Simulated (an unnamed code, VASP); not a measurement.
## Two plane-wave programs on Pt

Contents of INCAR:

```
SYSTEM = Pt
PREC = Accurate
ENCUT = 520
EDIFF = 1E-6
ISMEAR = 0
SIGMA = 0.15
LREAL = .False.
LASPH = .True.
NELM = 60
ALGO = Normal
ISIF = 2
LWAVE = .False.
LCHARG = .False.
NBANDS = 11
```

File KPOINTS:

```
regular mesh
0
Gamma
  20 20 20
  0 0 0
```

POSCAR

```
Pt
1.0
    0.0973383644      1.9370334520      1.9370334520
    1.9370334520      0.0973383644      1.9370334520
    1.9370334520      1.9370334520      0.0973383644
Pt
1
Direct
    0.0000000000      0.0000000000      0.0000000000
```

Input for the unnamed code:

```yaml
crystal:
  lattice:
    - [0.0973383644, 1.937033452, 1.937033452]
    - [1.937033452, 0.0973383644, 1.937033452]
    - [1.937033452, 1.937033452, 0.0973383644]
  atoms:
    - { symbol: Pt, position: [0.0, 0.0, 0.0] }
basis:
  ecutwfc: 420
kpoints:
  mp_grid: { grid: [20, 20, 20] }
hamiltonian:
  xc: lda
  pseudopotentials: { kind: paw, paw: { folder: soft_1 } }
scf:
  occupations: { method: gaussian, width: 0.15 }
output:
  forces: true
  stress: true
  eigenvalues: true
```

Change from the starting cell: equal engineering shear yz, xz and xy +0.0500, equal normal strain along x, y and z -0.0300.

Alike in both runs: task single point; functional LDA; k mesh 20 × 20 × 20; occupations gaussian, width 0.15 eV; no spin polarisation.

|  | VASP | unnamed code |
| --- | --- | --- |
| version | VASP 6.6.1 | unnamed code |
| potentials or method | VASP PAW LDA potentials, release 64 (Pt), cutoff 520 eV | scalar-relativistic, plane waves, PAW |
| valence electrons in the cell | 10 | 18 |

The unnamed code gave:

```
gap on the k mesh at the Fermi level (eV)                     : none
pressure (GPa)                                                : 39.5
traceless stress, the component that is largest in VASP (GPa) : -8.27
```

Task: Estimate VASP's values.

Result: gap on the k mesh at the Fermi level (eV): none; pressure (GPa): 40.8; traceless stress, the component that is largest in VASP (GPa): -8.46.

LDA's correlation is that of Perdew and Zunger in VASP and of Perdew and Wang (1992) in the unnamed code. A gap of «none» marks a metal or a gap that the smearing closes. Both programs put the cell under a high pressure, so it lies far from rest at this level. VASP's potentials hold 10 valence electrons a cell and the unnamed code's 18, so a difference there can come from the potentials and not from the codes.

Spin-orbit coupling is off throughout.

Time and hardware:

|  | unnamed code | VASP |
| --- | --- | --- |
| wall time | 4.4 s | not given |
| run on | 1 thread | 1 core |
| processor | Intel Xeon 6975P-C (Granite Rapids) | Intel Xeon Platinum 8488C (Sapphire Rapids) |
| launch command | `dft run input.yaml --threads 1 --pin off --max-ram 2048MiB --backend cpu --events-out ev --progress --plain --runs-dir out` | `mpirun -np 1 vasp_std > vasp.out` |

Each run was timed once on a host shared with other jobs, which can slow it. A run may also have computed things that aren't shown. The unnamed code was a development build. These times show the scale of the cost.
